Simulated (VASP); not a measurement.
# MgO (Fm-3m) in VASP: notebook

The runs below take MgO through relaxation of cell and atoms, single point, with PBEsol.

Everything below comes from runs of VASP 6.6.1. Logs are shortened: lines on timing, memory, paths and dates and some standing lists are left out, and cuts for length are marked.

**1. The cell of the first run**

The structure is cubic, space group Fm-3m (No. 225). Conventional cell: a = 4.179 Å, b = 4.179 Å, c = 4.179 Å, α = 90.00°, β = 90.00°, γ = 90.00°. Mg (site symmetry m-3m) has 6 O at 2.09 Å within 2.8 Å. O (site symmetry m-3m) has 6 Mg at 2.09 Å within 2.8 Å.

**2. Relaxation of cell and atoms, PBEsol, target pressure 4.3 GPa, at which the enthalpy is minimised**

File INCAR:

```
PREC = Accurate ; ENCUT = 600
EDIFF = 1E-7 ; ISMEAR = 0
SIGMA = 0.01 ; LREAL = F
LASPH = T ; NELM = 120
ALGO = Normal ; ISIF = 3
LWAVE = F ; LCHARG = F
GGA = PS ; IBRION = 2
NSW = 80 ; EDIFFG = -0.002
PSTRESS = 43.0 ; GGA_COMPAT = F
NELMIN = 4
```

File KPOINTS:

```
regular mesh
0
Gamma
  10 10 10
```

File POSCAR:

```
MgO
1.0
    0.0000000000      2.0893578868      2.0893578868
    2.0893578868      0.0000000000      2.0893578868
    2.0893578868      2.0893578868      0.0000000000
Mg O
1 1
Direct
    0.0000000000      0.0000000000      0.0000000000
    0.5000000000      0.5000000000      0.5000000000
```

Potentials or basis: VASP PAW PBE potentials, release 64 (Mg, O).

Command:

```console
$ cat potpaw_PBE.64/Mg/POTCAR potpaw_PBE.64/O/POTCAR > POTCAR
$ mpirun -np 1 vasp_std > vasp.out
```

OUTCAR:

```text
PREC = Accurate
   ENCUT = 600
   EDIFF = 1E-7
   ISMEAR = 0
   LREAL = F
   LASPH = T
   NELM = 120
   ISIF = 3
   GGA = PS
   IBRION = 2
   NSW = 80
   EDIFFG = -0.002
   PSTRESS = 43.0
   NELMIN = 4

 ion  position               nearest neighbor table
   1  0.000  0.000  0.000-   2 2.09   2 2.09   2 2.09   2 2.09   2 2.09   2 2.09
   2  0.500  0.500  0.500-   1 2.09   1 2.09   1 2.09   1 2.09   1 2.09   1 2.09

  LATTYP: Found a face centered cubic cell.
 ALAT       =     4.1787157736

  Lattice vectors:

 A1 = (   0.0000000000,   2.0893578868,   2.0893578868)
 A2 = (   2.0893578868,   0.0000000000,   2.0893578868)
 A3 = (   2.0893578868,   2.0893578868,   0.0000000000)

Analysis of symmetry for initial positions (statically):
=====================================================================
 Subroutine PRICEL returns:
 Original cell was already a primitive cell.

 Routine SETGRP: Setting up the symmetry group for a
 face centered cubic supercell.

 Subroutine GETGRP returns: Found 48 space group operations
 (whereof 48 operations were pure point group operations)
 out of a pool of 48 trial point group operations.

The static configuration has the point symmetry O_h .

Analysis of symmetry for dynamics (positions and initial velocities):
=====================================================================
 Subroutine PRICEL returns:
 Original cell was already a primitive cell.

 Routine SETGRP: Setting up the symmetry group for a
 face centered cubic supercell.

 Subroutine GETGRP returns: Found 48 space group operations
 (whereof 48 operations were pure point group operations)
 out of a pool of 48 trial point group operations.

The dynamic configuration has the point symmetry O_h .

 Subroutine INISYM returns: Found 48 space group operations
 (whereof 48 operations are pure point group operations),
 and found     1 'primitive' translations

----------------------------------------------------------------------------------------

                                     Primitive cell

  volume of cell :      18.2418

  direct lattice vectors                    reciprocal lattice vectors
     0.000000000  2.089357887  2.089357887    -0.239307973  0.239307973  0.239307973
     2.089357887  0.000000000  2.089357887     0.239307973 -0.239307973  0.239307973
     2.089357887  2.089357887  0.000000000     0.239307973  0.239307973 -0.239307973

  length of vectors
     2.954798260  2.954798260  2.954798260     0.414493567  0.414493567  0.414493567

  position of ions in fractional coordinates (direct lattice)
     0.000000000  0.000000000  0.000000000
     0.500000000  0.500000000  0.500000000

  ion indices of the primitive-cell ions
   primitive index   ion index
                 1           1
                 2           2

----------------------------------------------------------------------------------------

 KPOINTS: regular mesh

Automatic generation of k-mesh.
 Grid dimensions read from file:
 generate k-points for:   10   10   10

 Generating k-lattice:

  Cartesian coordinates                     Fractional coordinates (reciprocal lattice)
    -0.023930797  0.023930797  0.023930797     0.100000000  0.000000000  0.000000000
     0.023930797 -0.023930797  0.023930797     0.000000000  0.100000000  0.000000000
     0.023930797  0.023930797 -0.023930797     0.000000000  0.000000000  0.100000000

  Length of vectors
     0.041449357  0.041449357  0.041449357

  Shift w.r.t. Gamma in fractional coordinates (k-lattice)
     0.000000000  0.000000000  0.000000000

 Subroutine IBZKPT returns following result:
 ===========================================

 Found     47 irreducible k-points:

 Following reciprocal coordinates:
            Coordinates               Weight
  0.000000  0.000000  0.000000      1.000000
  0.100000  0.000000  0.000000      8.000000
  0.200000  0.000000  0.000000      8.000000
  0.300000  0.000000  0.000000      8.000000
  0.400000  0.000000  0.000000      8.000000
  0.500000  0.000000  0.000000      4.000000
[... 16 lines left out ...]
  0.300000  0.300000  0.000000      6.000000
  0.400000  0.300000  0.000000     24.000000
 [... further k-points ...]
   k-points           NKPTS =     47   k-points in BZ     NKDIM =     47   number of bands    NBANDS=      8
   number of dos      NEDOS =    301   number of ions     NIONS =      2
   total plane-waves  NPLWV =  13824
   dimension x,y,z NGX =    24 NGY =   24 NGZ =   24
   dimension x,y,z NGXF=    48 NGYF=   48 NGZF=   48
   ions per type =               1   1
   NGX,Y,Z   is equivalent  to a cutoff of  13.50, 13.50, 13.50 a.u.
   NGXF,Y,Z  is equivalent  to a cutoff of  27.01, 27.01, 27.01 a.u.
 SYSTEM =  unknown system
   PREC   = accura    normal or accurate (medium, high low for compatibility)
   ISTART =      0    job   : 0-new  1-cont  2-samecut
   ICHARG =      2    charge: 1-file 2-atom 10-const
   ISPIN  =      1    spin polarized calculation?
   LNONCOLLINEAR =      F non collinear calculations
   LSORBIT =      F    spin-orbit coupling
   LASPH  =      T    aspherical Exc in radial PAW
   ENCUT  =  600.0 eV  44.10 Ry    6.64 a.u.   5.90  5.90  5.90*2*pi/ulx,y,z
   NELM   =    120;   NELMIN=  4; NELMDL= -5     # of ELM steps
   EDIFF  = 0.1E-06   stopping-criterion for ELM
   LREAL  =      F    real-space projection
   EDIFFG = -.2E-02   stopping-criterion for IOM
   NSW    =     80    number of steps for IOM
   IBRION =      2    ionic relax: 0-MD 1-quasi-New 2-CG
   NFREE  =      1    steps in history (QN), initial steepest desc. (CG)
   ISIF   =      3    stress and relaxation
   ISYM   =      2    0-nonsym 1-usesym 2-fastsym
   POTIM  = 0.5000    time-step for ionic-motion
   TEBEG  =    0.0;   TEEND  =   0.0 temperature during run
   PSTRESS=   43.0 pullay stress
   NELECT =       8.0000    total number of electrons
   NUPDOWN=      -1.0000    fix difference up-down
   EMIN   =  10.00;   EMAX   =-10.00  energy-range for DOS
   EFERMI =   0.00;   METHOD = LEGACY
   ISMEAR =     0;   SIGMA  =   0.01  broadening in eV -4-tet -1-fermi 0-gaus
   EFERMI_NEDOS =   21; number of points for ismear=-14 and -15
   IALGO  =     38    algorithm
   IMIX   =      4    mixing-type and parameters
     AMIX     =   0.40;   BMIX     =  1.00
     AMIX_MAG =   1.60;   BMIX_MAG =  1.00
  volume/ion in A,a.u.               =       9.12        61.55
  Fermi-wavevector in a.u.,A,eV,Ry     =   1.243795  2.350431 21.048552  1.547025
  Thomas-Fermi vector in A             =   2.378090
   LORBIT       =      0    0 simple, 1 ext, 2 COOP (PROOUT), +10 PAW based schemes
   GGA     = PS    functional components
   LHFCALC =     F    Hartree Fock is set to
   AEXX    =    0.0000 exact exchange contribution
   IVDW    =     0    specifies the selected vdW correction
   LEPSILON=     F    determine dielectric tensor
   LRPA    =     F    only Hartree local field effects (RPA)
 conjugate gradient relaxation of ions
 non-spin polarized calculation
 Gauss-broadening in eV      SIGMA  =   0.01
  energy-cutoff  :      600.00
  volume of cell :       18.24
 maximum number of plane-waves:       620
   NGX = 11   NGY = 11   NGZ = 11

--------------------------------------- Ionic step        1  -------------------------------------------

 number of electron       8.0000002 magnetization

 Free energy of the ion-electron system (eV)
  ---------------------------------------------------
  ext. energy  EPLUGINS =         0.00000000
  ---------------------------------------------------
  free energy    TOTEN  =       -12.51031440 eV

  energy without entropy =      -12.51031440  energy(sigma->0) =      -12.51031440

------------------------ aborting loop because EDIFF is reached ----------------------------------------

  FORCE on cell =-STRESS in cart. coord.  units (eV):
  Direction    XX          YY          ZZ          XY          YZ          ZX
  --------------------------------------------------------------------------------------
  -------------------------------------------------------------------------------------
  Total        0.4006772      0.4006772      0.4006772     -0.0000000      0.0000000      0.0000000
  in kB       35.1914149     35.1914149     35.1914149     -0.0000000      0.0000000      0.0000000
  external PRESSURE =      -7.8085851 kB  Pullay stress =      43.0000000 kB
[... 61 lines left out ...]
  enthalpy is  TOTEN    =       -12.0208877950 eV   P V=        0.4864400344

--------------------------------------- Ionic step        3  -------------------------------------------

 number of electron       8.0000002 magnetization

 Free energy of the ion-electron system (eV)
  ---------------------------------------------------
  ext. energy  EPLUGINS =         0.00000000
  ---------------------------------------------------
  free energy    TOTEN  =       -12.50834781 eV

  energy without entropy =      -12.50834781  energy(sigma->0) =      -12.50834781

 E-fermi :   3.3343     XC(G=0): -11.4475

 val. band max:        3.2807259034   @ k =   0.0000   0.0000   0.0000
 cond. band min:       8.1946019004   @ k =   0.0000   0.0000   0.0000
 fundamental gap:      4.9138759970
 Fermi energy:         3.3343136968

 k-point     1 :       0.0000    0.0000    0.0000
  band No.  band energies     occupation
      1     -14.0734      2.00000
      2       3.2807      2.00000
      3       3.2807      2.00000
      4       3.2807      2.00000
      5       8.1946      0.00000
      6      19.0716      0.00000
      7      19.0716      0.00000
      8      19.0716      0.00000
[... 243 lines left out ...]
 k-point    24 :       0.4000    0.3000    0.0000
  band No.  band energies     occupation
      1     -12.7411      2.00000
      2      -0.4402      2.00000
      3       1.9160      2.00000
      4       2.1469      2.00000
      5      12.9824      0.00000
      6      13.4208      0.00000
      7      17.0629      0.00000
      8      21.6977      0.00000

 [... further k-points ...]

------------------------ aborting loop because EDIFF is reached ----------------------------------------

  FORCE on cell =-STRESS in cart. coord.  units (eV):
  Direction    XX          YY          ZZ          XY          YZ          ZX
  --------------------------------------------------------------------------------------
  -------------------------------------------------------------------------------------
  Total        0.4877591      0.4877591      0.4877591      0.0000000      0.0000000     -0.0000000
  in kB       43.0299947     43.0299947     43.0299947      0.0000000      0.0000000     -0.0000000
  external PRESSURE =       0.0299947 kB  Pullay stress =      43.0000000 kB
[... 17 lines left out ...]
  FREE ENERGIE OF THE ION-ELECTRON SYSTEM (eV)
  ---------------------------------------------------
  free  energy   TOTEN  =       -12.5083478103 eV

  energy  without entropy=      -12.5083478103  energy(sigma->0) =      -12.50834781

  enthalpy is  TOTEN    =       -12.0209286964 eV   P V=        0.4874191139

 reached required accuracy - stopping structural energy minimisation
```

It took 17 s on 1 thread of Intel Xeon 8481C, shared host; peak memory 0.15 GiB.

Results:

```
Free energy                                                : -12.5083 eV
Relaxed volume                                             : 9.08 Å³/atom
Relaxed cell                                               : a = 2.950 Å, b = 2.950 Å, c = 2.950 Å, α = 60.00°, β = 60.00°, γ = 60.00°
Space group after relaxing (to 0.1 Å)                      : Fm-3m (No. 225)
Energy change on relaxing (the run minimises the enthalpy) : +1.0 meV/atom
Ionic steps                                                : 3
Pressure after relaxing                                    : 4.3 GPa
Band gap on the k mesh                                     : 4.91 eV
```

Step by step:
```tsv
step	energy change (eV)	largest force (eV/Å)	pressure (GPa)	volume (Å³)
1	0.0000	0.0000	3.52	18.24
2	0.0030	0.0000	4.66	18.12
3	0.0020	0.0000	4.30	18.16
```

Final structure:
```
Mg O
1.0
     0.00000    2.08628    2.08628
     2.08628    0.00000    2.08628
     2.08628    2.08628    0.00000
Mg O
1 1
Direct
  0.00000 0.00000 0.00000
  0.50000 0.50000 0.50000
```

Caveat: the cell is relaxed towards a set pressure, so the run minimises the enthalpy, not the energy; the PAW data sets were made with another functional, which shifts forces and pressure a little.

**3. Single point, PBEsol**

File INCAR:

```
SYSTEM = MgO
  PREC = Accurate
  ENCUT = 600
  EDIFF = 1E-6
  ISMEAR = 0
  SIGMA = 0.02
  LREAL = .False.
  LASPH = .True.
  NELM = 120
  ALGO = Normal
  ISIF = 2
  LWAVE = .False.
  LCHARG = .False.
  GGA = PS
  NBANDS = 11
  GGA_COMPAT = .False.
```

File KPOINTS:

```
Automatic mesh
0
Gamma
  10 10 10
  0 0 0
```

File POSCAR:

```
MgO
1.0
    0.0000000000      2.0889926235      2.0889926235
    2.0889926235      0.0000000000      2.0889926235
    2.0889926235      2.0889926235      0.0000000000
Mg O
1 1
Direct
    0.0000000000      0.0000000000      0.0000000000
    0.5000000000      0.5000000000      0.5000000000
```

Potentials or basis: VASP PAW PBE potentials, release 64 (Mg, O).

Command:

```console
$ cat potpaw_PBE.64/Mg/POTCAR potpaw_PBE.64/O/POTCAR > POTCAR
$ mpirun -np 1 vasp_std > vasp.out
```

Wall time 7.7 s (1 thread of Intel Xeon 8481C, shared host); peak memory 0.14 GiB.

It converged, with:

```
Free energy            : -12.5101 eV
Pressure               : 3.6 GPa
Band gap on the k mesh : 4.87 eV
```

Levels at points of the mesh, in eV from the valence-band top:
| k point | band 1 | band 2 | band 3 | band 4 | band 5 | band 6 | band 7 | band 8 | band 9 |
| --- | --- | --- | --- | --- | --- | --- | --- | --- | --- |
| (0.00, 0.00, 0.00) | -17.33 | 0.00 | 0.00 | 0.00 | 4.87 | 15.77 | 15.77 | 15.77 | 19.68 |
| (0.50, 0.00, 0.00) | -15.96 | -4.79 | -0.69 | -0.69 | 7.90 | 12.78 | 16.43 | 16.43 | 21.14 |
| (0.50, 0.50, 0.00) | -15.68 | -4.25 | -1.40 | -1.40 | 8.95 | 10.14 | 13.23 | 19.21 | 19.21 |

Caveat: the cell stands under pressure; the PAW data sets were made with another functional, which shifts forces and pressure a little.

**4. Single point, PBEsol (9.54 Å³/atom)**

This run uses another cell than the first one, of 9.54 Å³/atom.

File INCAR:

```
PREC     = Accurate       # precision mode
ENCUT    = 600            # plane-wave cutoff, eV
EDIFF    = 1E-6           # SCF threshold, eV
ISMEAR   = 0              # smearing method
SIGMA    = 0.01           # smearing width, eV
LREAL    = F              # projectors in reciprocal space
LASPH    = T              # aspherical terms in the spheres
NELM     = 120            # most SCF steps
ALGO     = Normal         # electronic algorithm
ISIF     = 2              # what is computed and relaxed
LWAVE    = F              # write WAVECAR
LCHARG   = F              # write CHGCAR
GGA      = PS             # functional
NBANDS   = 11             # bands
GGA_COMPAT= F
```

File KPOINTS:

```
regular mesh
0
Gamma
  10 10 10
```

File POSCAR:

```
MgO
1.0
    0.0000000000      2.1210538485      2.1210538485
    2.1210538485      0.0000000000      2.1210538485
    2.1210538485      2.1210538485      0.0000000000
Mg O
1 1
Direct
    0.0000000000      0.0000000000      0.0000000000
    0.5000000000      0.5000000000      0.5000000000
```

Command:

```console
$ cat potpaw_PBE.64/Mg/POTCAR potpaw_PBE.64/O/POTCAR > POTCAR
$ mpirun -np 1 vasp_std > vasp.out
```

Run time: 5.7 s. Hardware: 1 thread of Intel Xeon 8481C, shared host; peak memory 0.15 GiB.

The run converged. Its results:

| Item | Value |
| --- | --- |
| Free energy | -12.5110 eV |
| Pressure | -3.7 GPa |
| Band gap on the k mesh | 4.43 eV |

Levels at points of the mesh, in eV from the valence-band top:
```csv
k point,band 1,band 2,band 3,band 4,band 5,band 6,band 7,band 8
"(0.00, 0.00, 0.00)",-17.10,0.00,0.00,0.00,4.43,15.52,15.52,15.52
"(0.50, 0.00, 0.00)",-15.84,-4.59,-0.64,-0.64,7.61,12.26,15.96,15.96
"(0.50, 0.50, 0.00)",-15.58,-4.06,-1.34,-1.34,8.90,9.65,12.75,18.52
```

Caveat: the cell stands under tension; the PAW data sets were made with another functional, which shifts forces and pressure a little.

**5. The runs side by side**

```tsv
task	cell	smearing	gap on the mesh (eV)	pressure (GPa)
relaxation of cell and atoms	relaxed to 4.3 GPa from a = 2.955 Å, angles 60.0°, 2 atoms	gaussian 0.01 eV	4.91	4.3
single point	a = 2.954 Å, angles 60.0°, 2 atoms	gaussian 0.02 eV	4.87	3.6
single point	a = 3.000 Å, angles 60.0°, 2 atoms	gaussian 0.01 eV	4.43	-3.7
```

Alike in all rows: level PBEsol; potentials or basis VASP PAW PBE potentials, release 64 (Mg, O); no spin polarisation; k mesh 10 × 10 × 10; cutoff (eV) 600.

Caveats: the PAW data sets were made with another functional, which shifts forces and pressure a little; the cell is relaxed towards a set pressure, so the run minimises the enthalpy, not the energy (at least some runs); the cell stands under pressure (at least some runs); the cell stands under tension (at least some runs).

Total energies depend on the potentials used, so only differences within one code and one set of settings carry meaning.
